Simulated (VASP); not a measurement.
A run of VASP 6.6.1 is set up as follows.

INCAR

```
SYSTEM = Al15ZnN15
PREC = Accurate
ENCUT = 520
EDIFF = 1E-6
ISMEAR = -1
SIGMA = 0.01
LREAL = Auto
LASPH = .True.
NELM = 120
ALGO = Normal
ISIF = 2
LWAVE = .False.
LCHARG = .False.
NBANDS = 87
GGA_COMPAT = .False.
```

Contents of KPOINTS:

```
Automatic mesh
0
Gamma
  1 1 1
  0.25 0.25 0.25
```

File POSCAR:

```
Al15ZnN15
1.0
    6.2595139100      0.0000000600      0.0000000000
   -3.1297570100      5.4208980300      0.0000000000
    0.0000000000      0.0000000000     10.0348065900
Al Zn N
15 1 15
Direct
    0.3337959000      0.1672138900      0.2504603900
    0.3532789900      0.1434359300      0.7470573300
    0.1729457300      0.3268380200      1.0020882400
    0.3320077000      0.6768506500      0.2502254800
    0.1579990800      0.8718248300      0.5080518300
    0.3493639100      0.6517477900      0.7513876700
    0.1695986900      0.8274934600      0.9975376000
    0.8224739000      0.1663793300      0.2499541200
    0.6257884300      0.3389623000      0.5063517300
    0.8486700100      0.1494936100      0.7503085700
    0.6717270800      0.3296675700      0.9970239900
    0.8297783900      0.6681615300      0.2531329300
    0.6541024100      0.8440389000      0.4995643100
    0.8444854600      0.6523130200      0.7504998700
    0.6737148500      0.8269673900      1.0012347600
    0.1169076900      0.3821056300      0.4811899800
    0.1652971500      0.3342649700      0.1934072300
    0.3371776400      0.1621129500      0.9362840700
    0.2560318500      0.2366909800      0.5925750400
    0.3334472500      0.7225340700      0.4349597500
    0.1612395700      0.8335424700      0.1858237000
    0.3395043300      0.6597212600      0.9402192600
    0.1762126100      0.8020101200      0.6947652600
    0.7770000100      0.1642775500      0.4347443200
    0.6657418800      0.3359803800      0.1855742000
    0.8411086400      0.1618743800      0.9400154000
    0.6947487400      0.3209080900      0.6940690800
    0.8208130400      0.6785968200      0.4450017500
    0.6659308500      0.8328196200      0.1887697400
    0.8369981700      0.6620929400      0.9383976000
    0.6773090200      0.8190832400      0.6890786300
```

Potentials or basis: VASP PAW LDA potentials, release 64 (Al, Zn, N).

The run is started by

```console
$ cat potpaw_LDA.64/Al/POTCAR potpaw_LDA.64/Zn/POTCAR potpaw_LDA.64/N/POTCAR > POTCAR
$ mpirun -np 1 vasp_std > vasp.out
```

(1) Estimate the largest force.

(2) Predict the band gap on the k mesh.

(3) What does it give for the pressure?

Answers

(1) 0.490 eV/Å.

(2) 0.99 eV.

(3) -6.5 GPa.

Caveat: the k points lie up to 0.58 Å⁻¹ apart.

Timing: the LDA single point behind this (31 atoms in its input) took 6.8 min of wall time on one MPI rank of Intel Xeon 8481C. The host was shared with other jobs.
